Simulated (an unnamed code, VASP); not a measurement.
# One calculation of BaTe, two programs

```
CELL_PARAMETERS angstrom
0.00000 3.91416 3.91416
3.91416 0.00000 3.91416
3.91416 3.91416 0.00000
ATOMIC_POSITIONS crystal
Ba 0.00000 0.00000 0.00000
Te 0.25000 0.25000 0.25000
```

Alike in both runs: task single point; functional HSE06; k mesh 4 × 4 × 4; occupations methfessel-paxton of order 1, width 0.5 eV; no spin polarisation.

|  | VASP | unnamed code |
| --- | --- | --- |
| version | VASP 6.6.1 | unnamed code |
| potentials or method | VASP PAW PBE potentials, release 64 (Ba_sv, Te) | plane waves |
| plane-wave cutoff (eV) | 520 | 420 |
| valence electrons in the cell | 16 | 26 |

|  | VASP | unnamed code | unnamed code less VASP |
| --- | --- | --- | --- |
| pressure (GPa) | -0.1 | -0.1 | -0.03 |

VASP's potentials hold 16 valence electrons a cell and the unnamed code's 26, so a difference there can come from the potentials and not from the codes. The unnamed code's warnings: stress exchange threshold loose, stress scf threshold loose.

Spin-orbit coupling is off throughout.

Time and hardware:

|  | VASP | unnamed code |
| --- | --- | --- |
| wall time | not given | 28 s |
| run on | 1 core | 4 threads |
| processor | AMD EPYC 7R13 (Zen 3) | Arm Neoverse N1 |
| launch command | `mpirun -np 1 vasp_std > vasp.out` | `dft run input.yaml --threads 4 --pin off --max-ram 3686MiB --backend cpu --events-out ev --progress --plain --runs-dir out` |

Each time is that of a single run on a shared host, so it is rough. A time includes anything else that the run computed. The unnamed code was a development build.
